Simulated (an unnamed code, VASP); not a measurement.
Two plane-wave programs on Mo4C3

```xyz
7
Lattice="4.5587 0.0000 0.0000 -2.2794 3.9480 0.0000 0.0000 0.0000 4.7105" Properties=species:S:1:pos:R:3 pbc="T T T"
Mo    0.0000    2.6320    0.0000
Mo    2.2794    1.3160    0.0000
Mo    0.0000    0.0000    1.1967
Mo    0.0000    0.0000    3.5138
C     1.8762    0.0000    2.3552
C    -0.9381    1.6248    2.3552
C     1.3413    2.3232    2.3552
```

Alike in both runs: functional PBE; k mesh 6 × 6 × 4; occupations gaussian, width 0.1 eV; no spin polarisation.

The unnamed code relaxed the structure, and its values are those at the end. VASP's run is a single point on that final structure, the one shown.

```csv
,VASP,unnamed code
version,VASP 6.6.1,unnamed code
potentials or method,"VASP PAW PBE potentials, release 64 (Mo_sv, C)","scalar-relativistic, plane waves, PAW"
plane-wave cutoff (eV),520,420
valence electrons in the cell,68,68
```

VASP gave:

| Quantity | Value |
| --- | --- |
| gap on the k mesh at the Fermi level (eV) | none |
| pressure (GPa) | 0.5 |
| rms of the force components (eV/Å) | 0.013 |

Q: Which values does the unnamed code return?

A: gap on the k mesh at the Fermi level (eV): none; pressure (GPa): -0.1; rms of the force components (eV/Å): 0.004.

A gap of «none» marks a metal or a gap that the smearing closes.

Time and hardware:

|  | unnamed code | VASP |
| --- | --- | --- |
| wall time | 41 s | not given |
| run on | 1 thread | 1 core |
| processor | Intel Xeon 6975P-C (Granite Rapids) | AMD EPYC 9R45 (Zen 5) |
| launch command | `dft run input.yaml --threads 1 --pin off --max-ram 2560MiB --backend cpu --events-out ev --progress --plain --runs-dir out` | `mpirun -np 1 vasp_std > vasp.out` |

Each run was timed once on a host shared with other jobs, which can slow it. The unnamed code's time covers its whole relaxation, of 11 steps. The unnamed code was a development build. These times show the scale of the cost.
